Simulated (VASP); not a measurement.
Input of a VASP 6.6.1 run:

Contents of INCAR:

```
PREC     = Accurate       # precision mode
ENCUT    = 520            # plane-wave cutoff, eV
EDIFF    = 1E-6           # SCF threshold, eV
ISMEAR   = 0              # smearing method
SIGMA    = 0.05           # smearing width, eV
LREAL    = Auto         
LASPH    = True           # aspherical terms in the spheres
NELM     = 120            # most SCF steps
ALGO     = Normal         # electronic algorithm
ISIF     = 2              # what is computed and relaxed
LWAVE    = False          # write WAVECAR
LCHARG   = False          # write CHGCAR
GGA      = PE             # functional
IVDW     = 12             # dispersion correction
NBANDS   = 180            # bands
GGA_COMPAT= False        
KPAR     = 2            
NCORE    = 2
```

File KPOINTS:

```
regular mesh
0
Gamma
  2 2 2
```

The input POSCAR:

```
Ba7Ti8O24
1.0
    8.0708400000      0.0000000000      0.0000000000
    0.0000000000      8.0708400000      0.0000000000
    0.0000000000      0.0000000000      8.0708400000
Ba Ti O
7 8 24
Direct
   -0.0014361578     -0.0015930188     -0.0091046285
    0.2519289194      0.0205308245      0.4844790629
   -0.0184280694      0.5070978981     -0.0012117698
   -0.0024901993      0.5138409385      0.5013862250
    0.5082857546      0.0075966070     -0.0023208241
    0.5268558167      0.4978226554      0.0013558688
    0.5106560160      0.4985763564      0.4945839590
    0.2513077945      0.2775742054      0.2238968930
    0.2597610658      0.2829439067      0.7567140471
    0.2648089914      0.7436800878      0.2216204261
    0.2740116270      0.7454865912      0.7533733787
    0.7734978020      0.2419364032      0.2750947857
    0.7691428649      0.2484009099      0.7464091718
    0.7627093338      0.7761708818      0.2541986956
    0.7572697514      0.7741499026      0.7264943922
    0.2376638615      0.2571303607      0.0000883427
    0.0040874308      0.2374522355      0.2612958502
    0.2450953061     -0.0241199181      0.1977916797
    0.2431295875      0.3092505861      0.5212349644
   -0.0022762191      0.2466955112      0.7505076299
    0.2511215685     -0.0240749414      0.7803898975
    0.2482926189      0.7269600190     -0.0009939486
   -0.0091203642      0.7474279009      0.2516056569
    0.2381219303      0.5009404226      0.2404007513
    0.2529667296      0.7209783616      0.5209686972
   -0.0175961858      0.7438941919      0.7563928910
    0.2447336337      0.5039828568      0.7779079997
    0.7521132868      0.2427438780     -0.0079285428
    0.4725095529      0.2446203865      0.2541021752
    0.7452175982      0.0001414970      0.2437219670
    0.7478453296      0.2464286245      0.5005602886
    0.4840332605      0.2527368898      0.7561546258
    0.7438482240     -0.0017231168      0.7513540102
    0.7452384138      0.7500562519      0.0136511193
    0.4905914378      0.7398871741      0.2474526815
    0.7503207845      0.4757089721      0.2525728425
    0.7435001809      0.7449198596      0.4986715137
    0.5019591517      0.7376097160      0.7608564908
    0.7476967701      0.4845071888      0.7456869421
```

Potentials or basis: VASP PAW PBE potentials, release 64 (Ba_sv, Ti_sv, O).

Launch:

```bash
$ cat potpaw_PBE.64/Ba_sv/POTCAR potpaw_PBE.64/Ti_sv/POTCAR potpaw_PBE.64/O/POTCAR > POTCAR
$ mpirun -np 4 vasp_std > vasp.out
```

What does it give for the band gap on the k mesh?

Zero (bands 155 and 156 overlap by 0.05 eV).

Predict the pressure.

5.2 GPa.

Stress tensor (GPa, compression positive):
```
 1.29  0.24 -0.05
 0.24  8.06  0.42
-0.05  0.42  6.35
```

Caveat: the k points lie up to 0.39 Å⁻¹ apart; spin-orbit coupling is left out, which moves the levels of the heavy elements; semilocal functionals often make such compounds metallic where correlation or magnetic order opens a gap, which also shifts bond lengths.

A run of the PBE+D3(BJ) single point behind this (39 atoms in its input) needed 7.7 min on 4 MPI ranks of Intel Xeon Platinum 8559C (Emerald Rapids). The host was shared, so the time is rough.
